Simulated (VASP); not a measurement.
Runs of VASP 6.6.1 on AlN. The structure is that of space group P6_3/mmc (No. 194), or close to it. The cells are those of the table. 

```tsv
task	level	potentials or basis	cell	k mesh	cutoff (eV)	smearing	grid for exact exchange (PRECFOCK)	share of exact exchange	gap on the mesh (eV)	pressure (GPa)	relaxed volume (Å³/atom)
relaxation of cell and atoms	r2SCAN	VASP PAW PBE potentials, release 64 (Al, N)	relaxed from a = 2.856, b = 2.856, c = 4.883 Å, angles 90.0, 90.0, 120.0°, 4 atoms	12 × 12 × 6	600	fermi-dirac 0.02 eV	-	-	5.71	0.0	8.39
single point	HF	VASP PAW PBE potentials, release 64 (Al, N)	a = 2.833, b = 2.833, c = 4.841 Å, angles 90.0, 90.0, 120.0°, 4 atoms	9 × 9 × 4	520	gaussian 0.01 eV	Normal	1	(a)	-3.7	-
relaxation of cell and atoms	LDA	VASP PAW LDA potentials, release 64 (Al, N)	relaxed from a = 2.856, b = 2.856, c = 4.883 Å, angles 90.0, 90.0, 120.0°, 4 atoms	12 × 12 × 6	600	fermi-dirac 0.02 eV	-	-	4.93	0.0	8.25
dielectric tensor	r2SCAN	VASP PAW PBE potentials, release 64 (Al, N)	a = 2.833, b = 2.833, c = 4.841 Å, angles 90.0, 90.0, 120.0°, 4 atoms	9 × 9 × 4	520	gaussian 0.01 eV	-	-	(b)	-	-
```

Alike in all rows: no spin polarisation.

Question: Fill in the values left out.

Answer: (a) 10.15; (b) 5.88.

Caveats: the PAW data sets were made with another functional, which shifts forces and pressure a little (at least some runs); the cell stands under tension (at least some runs).

A k mesh can miss the band edges.

Run times: 4 timed runs behind this (inputs of 4 atoms) took 39 s to 45 min of wall time each, on 1 to 4 MPI ranks of Intel Xeon 6975P-C (Granite Rapids) or virtual AMD Turin. Among them: LDA cell relaxation, 39 s on one MPI rank; r2SCAN cell relaxation, 4.4 min on one MPI rank; HF single point, 45 min on 4 MPI ranks. The times give a sense of scale, and aren't a controlled comparison. The hosts were shared with other jobs, which can slow a run.
